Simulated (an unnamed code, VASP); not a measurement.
## AgAs2 in VASP and in the unnamed code

File INCAR:

```
SYSTEM = AgAs2
  ALGO = Normal
  EDIFF = 1E-7
  ENCUT = 520
  GGA = PE
  ISIF = 2
  ISMEAR = -5
  LASPH = .TRUE.
  LCHARG = .TRUE.
  LELF = .TRUE.
  LREAL = .FALSE.
  LVHAR = .TRUE.
  LWAVE = .FALSE.
  NBANDS = 18
  NELM = 100
  PREC = Accurate
  SIGMA = 0.1
```

Contents of KPOINTS:

```
k-points
0
G
  12 12 16
  0 0 0
```

POSCAR

```
AgAs2
1.0
    4.9160430790      0.0000000000      0.0000000000
   -2.4580215395      4.2574181925      0.0000000000
    0.0000000000      0.0000000000      2.7928811337
Ag As
1 2
Direct
    0.0000000000      0.0000000000      0.0000000000
    0.3333333333      0.6666666667      0.5000000000
    0.6666666667      0.3333333333      0.5000000000
```

Input for the unnamed code:

```yaml
crystal:
  lattice:
    - [4.916043079, 0.0, 0.0]
    - [-2.4580215395, 4.2574181925, 0.0]
    - [0.0, 0.0, 2.7928811337]
  atoms:
    - { symbol: Ag, position: [0.0, 0.0, 0.0] }
    - { symbol: As, position: [0.3333333333, 0.6666666667, 0.5] }
    - { symbol: As, position: [0.6666666667, 0.3333333333, 0.5] }
basis:
  ecutwfc: 420
kpoints:
  mp_grid: { grid: [12, 12, 16] }
hamiltonian:
  xc: pbe
scf:
  occupations: { method: tetrahedron }
output:
  forces: true
  eigenvalues: true
  stress: true
```

Alike in both runs: task single point; functional PBE; k mesh 12 × 12 × 16; occupations tetrahedron; no spin polarisation.

```csv
,VASP,unnamed code
version,VASP 6.6.1,unnamed code
potentials or method,"VASP PAW PBE potentials, release 64 (Ag, As)","scalar-relativistic, plane waves, PAW"
plane-wave cutoff (eV),520,420
valence electrons in the cell,21,49
```

```csv
,VASP,unnamed code,unnamed code less VASP
gap on the k mesh at the Fermi level (eV),none,none,-
pressure (GPa),0.0,-0.1,-0.03
"traceless stress, the component that is largest in VASP (GPa)",-0.10,-0.11,-0.009
```

A gap of «none» marks a metal or a gap that the smearing closes. VASP's potentials hold 21 valence electrons a cell and the unnamed code's 49, so a difference there can come from the potentials and not from the codes. The unnamed code's warnings: band table not solved further, tetrahedron derivatives may miss energy slope.

Time and hardware:

- unnamed code: 5.8 s of wall time on 1 thread of an Intel Xeon 6975P-C (Granite Rapids), started by `dft run input.yaml --threads 1 --pin off --max-ram 2560MiB --backend cpu --events-out ev --progress --plain --runs-dir out`.

Each time is that of a single run on a host shared with other jobs, which can slow it. A run may also have computed things that aren't shown. The unnamed code was a development build. These times show the scale of the cost.
